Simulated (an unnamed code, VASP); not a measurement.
**HfO2 in VASP and in the unnamed code**

```xyz
12
Lattice="5.1940 0.0000 0.0000 0.0000 4.9801 0.0000 0.0000 0.0000 5.0912" Properties=species:S:1:pos:R:3 pbc="T T T"
Hf    0.1706    1.3346    1.2317
Hf    2.4264    1.3346    3.7773
Hf    2.7677    3.6455    1.2317
Hf    5.0234    3.6455    3.7773
O     1.9139    0.3597    1.9313
O     0.6831    0.3597    4.4769
O     3.8197    2.2822    2.5035
O     3.9714    2.2822    5.0491
O     1.3744    2.6979    5.0491
O     1.2226    2.6979    2.5035
O     4.5109    4.6204    1.9313
O     3.2801    4.6204    4.4769
```

Change from the starting cell: epitaxial_xy strain -1.0%.

Alike in both runs: task single point; functional r2SCAN; k mesh 6 × 6 × 6; no spin polarisation.

|  | VASP | unnamed code |
| --- | --- | --- |
| version | VASP 6.6.1 | unnamed code |
| potentials or method | VASP PAW PBE potentials, release 64 (Hf_pv, O) | plane waves, PAW |
| plane-wave cutoff (eV) | 520 | 500 |
| occupations | gaussian, width 0.01 eV | fixed |
| valence electrons in the cell | 88 | 152 |

```csv
,VASP,unnamed code,unnamed code less VASP
gap on the k mesh at the Fermi level (eV),4.92,4.97,+0.048
pressure (GPa),-0.3,3.4,+3.66
"traceless stress, the component that is largest in VASP (GPa)",-3.30,-3.36,-0.057
rms of the force components (eV/Å),0.030,0.002,-0.0282
```

VASP's potentials were made for PBE, not for r2SCAN. Atom by atom the forces differ by 0.029 eV/Å (rms over components). VASP's potentials hold 88 valence electrons a cell and the unnamed code's 152, so a difference there can come from the potentials and not from the codes.

Neither program's run includes spin-orbit coupling.

Time and hardware:

|  | VASP | unnamed code |
| --- | --- | --- |
| wall time | not given | 4.3 s |
| run on | 1 core | 2 threads |
| processor | virtual AMD Turin | AMD EPYC 7R13 (Zen 3) |
| GPUs | none | 1 NVIDIA H100 GPU |
| launch command | `mpirun -np 1 vasp_std > vasp.out` | not recorded |

Each time is that of a single run on a host shared with other jobs, which can slow it. A run may also have computed things that aren't shown. The unnamed code was a development build. These times show the scale of the cost.
